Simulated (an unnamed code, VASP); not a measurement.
## BaS: VASP beside the unnamed code

```
CELL_PARAMETERS angstrom
3.71990 0.00000 0.00000
0.00000 3.71990 0.00000
0.00000 0.00000 3.71990
ATOMIC_POSITIONS crystal
Ba 0.00000 0.00000 0.00000
S 0.50000 0.50000 0.50000
```

Change from the starting cell: hydrostatic strain -3.0%.

Alike in both runs: task single point; functional HSE06; k mesh 4 × 4 × 4; no spin polarisation.

|  | VASP | unnamed code |
| --- | --- | --- |
| version | VASP 6.6.1 | unnamed code |
| potentials or method | VASP PAW PBE potentials, release 64 (Ba_sv, S) | plane waves, PAW |
| plane-wave cutoff (eV) | 520 | 420 |
| occupations | gaussian, width 0.01 eV | fixed |
| valence electrons in the cell | 16 | 16 |

The unnamed code gave:

* gap on the k mesh at the Fermi level (eV): 2.32
* pressure (GPa): 4.8

Problem. What did VASP give for the same quantities?

Solution. gap on the k mesh at the Fermi level (eV): 2.17; pressure (GPa): 6.0.

The unnamed code's warnings: stress exchange threshold loose, stress scf threshold loose.

The k mesh is coarse, so the values compare programs but aren't converged. Neither program's run includes spin-orbit coupling.

Time and hardware:

|  | VASP | unnamed code |
| --- | --- | --- |
| wall time | not given | 5.7 s |
| run on | 1 core | 4 threads |
| processor | Intel Xeon Platinum 8488C (Sapphire Rapids) | not recorded |
| launch command | `mpirun -np 1 vasp_std > vasp.out` | `dft run input.yaml --threads 4 --pin off --max-ram 3686MiB --backend cpu --events-out ev --progress --plain --runs-dir out` |

Each run was timed once on a shared host, so it is rough. A time includes anything else that the run computed. The unnamed code was a development build.
